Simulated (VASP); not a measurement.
# InMoSe3 (P-6m2) in VASP: single point with PBE

Aim: the single point of InMoSe3 with PBE.

Program: VASP 6.6.1. These are calculated values, not measurements. Logs are shortened: lines on timing, memory, paths and dates and some standing lists are left out, and cuts for length are marked.

## 1. The cell of the first run

Symmetry: P-6m2, No. 187, hexagonal system. Conventional cell: a = 3.559 Å, b = 3.559 Å, c = 24.943 Å, α = 90.00°, β = 90.00°, γ = 120.00°. Within 3.4 Å of In (site symmetry 3m) lie 3 Se at 2.58 Å and 1 In at 2.79 Å. Within 3.4 Å of Mo (site symmetry 3m) lie 6 Se at 2.60 Å. Se (site symmetry 3m) has 3 In at 2.58 Å within 3.4 Å. Se (site symmetry 3m) has 3 Mo at 2.60 Å and 1 Se at 3.19 Å within 3.4 Å. Within 3.4 Å of Se (site symmetry 3m) lie 3 Mo at 2.60 Å and 1 Se at 3.19 Å.

## 2. Single point, PBE

Contents of INCAR:

```
PREC = Accurate
ENCUT = 520
EDIFF = 1E-6
ISMEAR = 0
SIGMA = 0.2
LREAL = False
LASPH = True
NELM = 60
ALGO = Normal
ISIF = 2
LWAVE = False
LCHARG = True
GGA = PE
LELF = True
LVHAR = True
NBANDS = 56
```

Contents of KPOINTS:

```
regular mesh
0
Gamma
  6 6 1
```

Contents of POSCAR:

```
InMoSe3
1.0
    3.5588970086      0.0000000000      0.0000000000
   -1.7794485043      3.0820952189      0.0000000000
    0.0000000000      0.0000000000     24.9425502311
In Mo Se
2 2 6
Direct
    0.0000000000      0.0000000000      0.9440219035
    1.0000000000      1.0000000000      0.0559780965
    0.3333333333      0.6666666667      0.6575447589
    0.3333333333      0.6666666667      0.3424552411
    0.3333333333      0.6666666667      0.8815205255
    0.3333333333      0.6666666667      0.1184794745
    0.0000000000      0.0000000000      0.7215106514
    0.0000000000      1.0000000000      0.5935708877
    0.0000000000      1.0000000000      0.2784893486
    0.0000000000      1.0000000000      0.4064291123
```

Potentials or basis: VASP PAW PBE potentials, release 64 (In_d, Mo_sv, Se).

Launch:

```sh
cat potpaw_PBE.64/In_d/POTCAR potpaw_PBE.64/Mo_sv/POTCAR potpaw_PBE.64/Se/POTCAR > POTCAR
mpirun -np 1 vasp_std > vasp.out
```

OUTCAR:

```text
PREC = Accurate
   ENCUT = 520
   EDIFF = 1E-6
   ISMEAR = 0
   LREAL = False
   LASPH = True
   NELM = 60
   ISIF = 2
   GGA = PE

 ion  position               nearest neighbor table
   1  0.000  0.000  0.944-   5 2.58   5 2.58   5 2.58   2 2.79
   2  0.000  0.000  0.056-   6 2.58   6 2.58   6 2.58   1 2.79
   3  0.333  0.667  0.658-   7 2.60   7 2.60   7 2.60   8 2.60   8 2.60   8 2.60
   4  0.333  0.667  0.342-   9 2.60   9 2.60   9 2.60  10 2.60  10 2.60  10 2.60
   5  0.333  0.667  0.882-   1 2.58   1 2.58   1 2.58
   6  0.333  0.667  0.118-   2 2.58   2 2.58   2 2.58
   7  0.000  0.000  0.722-   3 2.60   3 2.60   3 2.60
   8  0.000  0.000  0.594-   3 2.60   3 2.60   3 2.60
   9  0.000  0.000  0.278-   4 2.60   4 2.60   4 2.60
  10  0.000  0.000  0.406-   4 2.60   4 2.60   4 2.60

  LATTYP: Found a hexagonal cell.
 ALAT       =     3.5588970086
 C/A-ratio  =     7.0085057732

  Lattice vectors:

 A1 = (   3.5588970086,   0.0000000000,   0.0000000000)
 A2 = (  -1.7794485043,   3.0820952189,   0.0000000000)
 A3 = (   0.0000000000,   0.0000000000,  24.9425502311)

Analysis of symmetry for initial positions (statically):
=====================================================================
 Subroutine PRICEL returns:
 Original cell was already a primitive cell.

 Routine SETGRP: Setting up the symmetry group for a
 hexagonal supercell.

 Subroutine GETGRP returns: Found 12 space group operations
 (whereof 12 operations were pure point group operations)
 out of a pool of 24 trial point group operations.

The static configuration has the point symmetry D_3h.

Analysis of symmetry for dynamics (positions and initial velocities):
=====================================================================
 Subroutine PRICEL returns:
 Original cell was already a primitive cell.

 Routine SETGRP: Setting up the symmetry group for a
 hexagonal supercell.

 Subroutine GETGRP returns: Found 12 space group operations
 (whereof 12 operations were pure point group operations)
 out of a pool of 24 trial point group operations.

The dynamic configuration has the point symmetry D_3h.

 Subroutine INISYM returns: Found 12 space group operations
 (whereof 12 operations are pure point group operations),
 and found     1 'primitive' translations

----------------------------------------------------------------------------------------

                                     Primitive cell

  volume of cell :     273.5913

  direct lattice vectors                    reciprocal lattice vectors
     3.558897009  0.000000000  0.000000000     0.280985934  0.162227305  0.000000000
    -1.779448504  3.082095219  0.000000000     0.000000000  0.324454609  0.000000000
     0.000000000  0.000000000 24.942550231     0.000000000  0.000000000  0.040092131

  length of vectors
     3.558897009  3.558897009 24.942550231     0.324454609  0.324454609  0.040092131

  position of ions in fractional coordinates (direct lattice)
     0.000000000  0.000000000  0.944021904
     0.000000000  0.000000000  0.055978096
     0.333333333  0.666666667  0.657544759
     0.333333333  0.666666667  0.342455241
     0.333333333  0.666666667  0.881520526
     0.333333333  0.666666667  0.118479474
     0.000000000  0.000000000  0.721510651
     0.000000000  0.000000000  0.593570888
     0.000000000  0.000000000  0.278489349
     0.000000000  0.000000000  0.406429112

  ion indices of the primitive-cell ions
   primitive index   ion index
                 1           1
                 2           2
                 3           3
                 4           4
                 5           5
                 6           6
                 7           7
                 8           8
                 9           9
                10          10

----------------------------------------------------------------------------------------

 KPOINTS: regular mesh

Automatic generation of k-mesh.
 Grid dimensions read from file:
 generate k-points for:    6    6    1

 Generating k-lattice:

  Cartesian coordinates                     Fractional coordinates (reciprocal lattice)
     0.046830989  0.027037884  0.000000000     0.166666667 -0.000000000  0.000000000
     0.000000000  0.054075768  0.000000000     0.000000000  0.166666667  0.000000000
     0.000000000  0.000000000  0.040092131     0.000000000  0.000000000  1.000000000

  Length of vectors
     0.054075768  0.054075768  0.040092131

  Shift w.r.t. Gamma in fractional coordinates (k-lattice)
     0.000000000  0.000000000  0.000000000

 Subroutine IBZKPT returns following result:
 ===========================================

 Found      7 irreducible k-points:

 Following reciprocal coordinates:
            Coordinates               Weight
  0.000000  0.000000  0.000000      1.000000
  0.166667 -0.000000  0.000000      6.000000
  0.333333 -0.000000  0.000000      6.000000
  0.500000 -0.000000  0.000000      3.000000
  0.166667  0.166667  0.000000      6.000000
  0.333333  0.166667  0.000000     12.000000
  0.333333  0.333333  0.000000      2.000000
   k-points           NKPTS =      7   k-points in BZ     NKDIM =      7   number of bands    NBANDS=     56
   number of dos      NEDOS =    301   number of ions     NIONS =     10
   total plane-waves  NPLWV = 150528
   dimension x,y,z NGX =    28 NGY =   28 NGZ =  192
   dimension x,y,z NGXF=    56 NGYF=   56 NGZF=  384
   ions per type =               2   2   6
   NGX,Y,Z   is equivalent  to a cutoff of  13.08, 13.08, 12.80 a.u.
   NGXF,Y,Z  is equivalent  to a cutoff of  26.16, 26.16, 25.59 a.u.
 SYSTEM =  unknown system
   PREC   = accura    normal or accurate (medium, high low for compatibility)
   ISTART =      0    job   : 0-new  1-cont  2-samecut
   ICHARG =      2    charge: 1-file 2-atom 10-const
   ISPIN  =      1    spin polarized calculation?
   LNONCOLLINEAR =      F non collinear calculations
   LSORBIT =      F    spin-orbit coupling
   LASPH  =      T    aspherical Exc in radial PAW
   ENCUT  =  520.0 eV  38.22 Ry    6.18 a.u.   6.62  6.62 46.38*2*pi/ulx,y,z
   NELM   =     60;   NELMIN=  2; NELMDL= -5     # of ELM steps
   EDIFF  = 0.1E-05   stopping-criterion for ELM
   LREAL  =      F    real-space projection
   EDIFFG = 0.1E-04   stopping-criterion for IOM
   NSW    =      0    number of steps for IOM
   IBRION =     -1    ionic relax: 0-MD 1-quasi-New 2-CG
   NFREE  =      0    steps in history (QN), initial steepest desc. (CG)
   ISIF   =      2    stress and relaxation
   ISYM   =      2    0-nonsym 1-usesym 2-fastsym
   POTIM  = 0.5000    time-step for ionic-motion
   TEBEG  =    0.0;   TEEND  =   0.0 temperature during run
   PSTRESS=    0.0 pullay stress
   NELECT =      90.0000    total number of electrons
   NUPDOWN=      -1.0000    fix difference up-down
   EMIN   =  10.00;   EMAX   =-10.00  energy-range for DOS
   EFERMI =   0.00;   METHOD = LEGACY
   ISMEAR =     0;   SIGMA  =   0.20  broadening in eV -4-tet -1-fermi 0-gaus
   EFERMI_NEDOS =   21; number of points for ismear=-14 and -15
   IALGO  =     38    algorithm
   IMIX   =      4    mixing-type and parameters
     AMIX     =   0.40;   BMIX     =  1.00
     AMIX_MAG =   1.60;   BMIX_MAG =  1.00
  volume/ion in A,a.u.               =      27.36       184.63
  Fermi-wavevector in a.u.,A,eV,Ry     =   1.130112  2.135602 17.376729  1.277154
  Thomas-Fermi vector in A             =   2.266808
   LORBIT       =      0    0 simple, 1 ext, 2 COOP (PROOUT), +10 PAW based schemes
   GGA     = PE    functional components
   LHFCALC =     F    Hartree Fock is set to
   AEXX    =    0.0000 exact exchange contribution
   IVDW    =     0    specifies the selected vdW correction
   LEPSILON=     F    determine dielectric tensor
   LRPA    =     F    only Hartree local field effects (RPA)
 non-spin polarized calculation
 Gauss-broadening in eV      SIGMA  =   0.20
  energy-cutoff  :      520.00
  volume of cell :      273.59
 maximum number of plane-waves:      7449
 NGX is ok and might be reduce to    28

 number of electron      90.0000015 magnetization

 Free energy of the ion-electron system (eV)
  ---------------------------------------------------
  ext. energy  EPLUGINS =         0.00000000
  ---------------------------------------------------
  free energy    TOTEN  =       -52.20362894 eV

  energy without entropy =      -52.19159890  energy(sigma->0) =      -52.19761392

 E-fermi :   4.1196     XC(G=0):  -8.9680

 val. band max:        3.9464399999   @ k =   0.0000   0.0000   0.0000
 cond. band min:       4.2953437277   @ k =   0.3333   0.3333   0.0000
 fundamental gap:      0.3489037278
 Fermi energy:         4.1196429584

 k-point     1 :       0.0000    0.0000    0.0000
  band No.  band energies     occupation
      1     -57.4773      2.00000
      2     -57.4773      2.00000
      3     -31.5234      2.00000
      4     -31.5234      2.00000
      5     -31.5234      2.00000
      6     -31.5234      2.00000
[... 48 lines left out ...]
     55       7.7408      0.00000
     56       8.0776      0.00000

 k-point     2 :       0.1667   -0.0000    0.0000
  band No.  band energies     occupation
      1     -57.4753      2.00000
      2     -57.4752      2.00000
      3     -31.5523      2.00000
      4     -31.5523      2.00000
      5     -31.5301      2.00000
      6     -31.5301      2.00000
[... 48 lines left out ...]
     55       7.8657      0.00000
     56       9.0857      0.00000
[... 234 lines left out ...]
     55       7.1302      0.00000
     56       7.1500      0.00000

 k-point     7 :       0.3333    0.3333    0.0000
  band No.  band energies     occupation
      1     -57.4682      2.00000
      2     -57.4682      2.00000
      3     -31.6121      2.00000
      4     -31.6121      2.00000
      5     -31.5941      2.00000
      6     -31.5941      2.00000
[... 48 lines left out ...]
     55       6.9455      0.00000
     56       7.0086      0.00000

------------------------ aborting loop because EDIFF is reached ----------------------------------------

  FORCE on cell =-STRESS in cart. coord.  units (eV):
  Direction    XX          YY          ZZ          XY          YZ          ZX
  --------------------------------------------------------------------------------------
  -------------------------------------------------------------------------------------
  Total        0.2345133      0.2345133      0.1596902      0.0000000      0.0000000     -0.0000000
  in kB        1.3733326      1.3733326      0.9351613      0.0000000      0.0000000     -0.0000000
  external PRESSURE =       1.2272755 kB  Pullay stress =       0.0000000 kB

 VOLUME and BASIS-vectors are now :
 -----------------------------------------------------------------------------
  energy-cutoff  :      520.00
  volume of cell :      273.59
      direct lattice vectors                 reciprocal lattice vectors
     3.558897009  0.000000000  0.000000000     0.280985934  0.162227305  0.000000000
    -1.779448504  3.082095219  0.000000000     0.000000000  0.324454609  0.000000000
     0.000000000  0.000000000 24.942550231     0.000000000  0.000000000  0.040092131

 POSITION                                       TOTAL-FORCE (eV/Angst)
 -----------------------------------------------------------------------------------
      0.00000      0.00000     23.54631        -0.000000     -0.000000      0.024183
      0.00000      0.00000      1.39624        -0.000000     -0.000000     -0.024183
     -0.00000      2.05473     16.40084         0.000000     -0.000000      0.007740
     -0.00000      2.05473      8.54171         0.000000     -0.000000     -0.007740
     -0.00000      2.05473     21.98737        -0.000000     -0.000000     -0.034158
     -0.00000      2.05473      2.95518         0.000000     -0.000000      0.034158
      0.00000      0.00000     17.99632        -0.000000      0.000000      0.008976
      0.00000      0.00000     14.80517        -0.000000      0.000000     -0.016515
      0.00000      0.00000      6.94623        -0.000000      0.000000     -0.008976
      0.00000      0.00000     10.13738        -0.000000      0.000000      0.016515
 -----------------------------------------------------------------------------------
    total drift:                                0.000001     -0.000000     -0.000000

  FREE ENERGIE OF THE ION-ELECTRON SYSTEM (eV)
  ---------------------------------------------------
  free  energy   TOTEN  =       -52.2036289357 eV

  energy  without entropy=      -52.1915988973  energy(sigma->0) =      -52.19761392
```

Wall time 1.9 min (1 thread of Intel Xeon Platinum 8488C (Sapphire Rapids), shared host); peak memory 0.42 GiB.

What came out:

```
Free energy            : -52.2036 eV
Pressure               : 0.1 GPa
Largest force          : 0.034 eV/Å
Band gap on the k mesh : 0.35 eV (least direct gap 0.92 eV)
```

Forces on the atoms (eV/Å):
```
In   0.000  0.000  0.024
In   0.000  0.000 -0.024
Mo   0.000  0.000  0.008
Mo   0.000  0.000 -0.008
Se   0.000  0.000 -0.034
Se   0.000  0.000  0.034
Se   0.000  0.000  0.009
Se   0.000  0.000 -0.017
Se   0.000  0.000 -0.009
Se   0.000  0.000  0.017
```

Caveat: spin-orbit coupling is left out, which moves the levels of the heavy elements; this functional lacks dispersion, which binds layers or chains, so the pressure and a relaxed spacing across them are unreliable.
